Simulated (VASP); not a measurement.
Wanted: the native input for a VASP 6.6.1 run.

* Task: single point
* Functional: PBE
* Potentials or basis: VASP PAW PBE potentials, release 64 (Mg, O)
* Cutoff: 520 eV
* k mesh: 6 × 6 × 6
* Occupations: gaussian, width 0.1 eV
* Spin: no spin polarisation
* Dipole correction: no
* Further INCAR settings: ALGO = Normal; EDIFF = 1e-06; NBANDS = 23

The structure of MgO2 lies in POSCAR:

```
MgO2
1.0
   -2.2358364300      2.2358364300      2.5899110000
    2.2358364300     -2.2358364300      2.5899110000
    2.2358364300      2.2358364300     -2.5899110000
Mg O
2 4
Direct
    0.2500000000      0.2500000000      0.0000000000
    0.7500000000      0.7500000000      0.0000000000
    0.1151000000      0.6151000000      0.7302000000
    0.6151000000      0.8849000000      0.5000000000
    0.8849000000      0.3849000000      0.2698000000
    0.3849000000      0.1151000000      0.5000000000
```

These files were run (other wordings do the same):

INCAR

```
SYSTEM = MgO2
ALGO = Normal
EDIFF = 1E-6
ENCUT = 520
GGA = PE
ISIF = 2
ISMEAR = 0
LASPH = .True.
LCHARG = .True.
LELF = .True.
LREAL = .False.
LVHAR = .True.
LWAVE = .False.
NBANDS = 23
NELM = 100
PREC = Accurate
SIGMA = 0.1
```

KPOINTS

```
k-points
0
Gamma
  6 6 6
  0 0 0
```

Potentials or basis: VASP PAW PBE potentials, release 64 (Mg, O).

Command:

```sh
$ cat potpaw_PBE.64/Mg/POTCAR potpaw_PBE.64/O/POTCAR > POTCAR
$ mpirun -np 1 vasp_std > vasp.out
```

Results of the run:

```json
{
 "Pressure": "5.1 GPa",
 "Largest force": "1.160 eV/Å",
 "Band gap on the k mesh": "3.25 eV, indirect (least direct gap 4.04 eV)"
}
```

Caveat: forces of over 1 eV/Å act on the atoms, so gaps and moduli don't describe the material at rest.

Wall time 39 s on 1 thread of Intel(R) Xeon(R) Platinum 8259CL CPU @ 2.50GHz (Skylake/Cascade Lake) (shared host), peak memory 0.18 GiB.
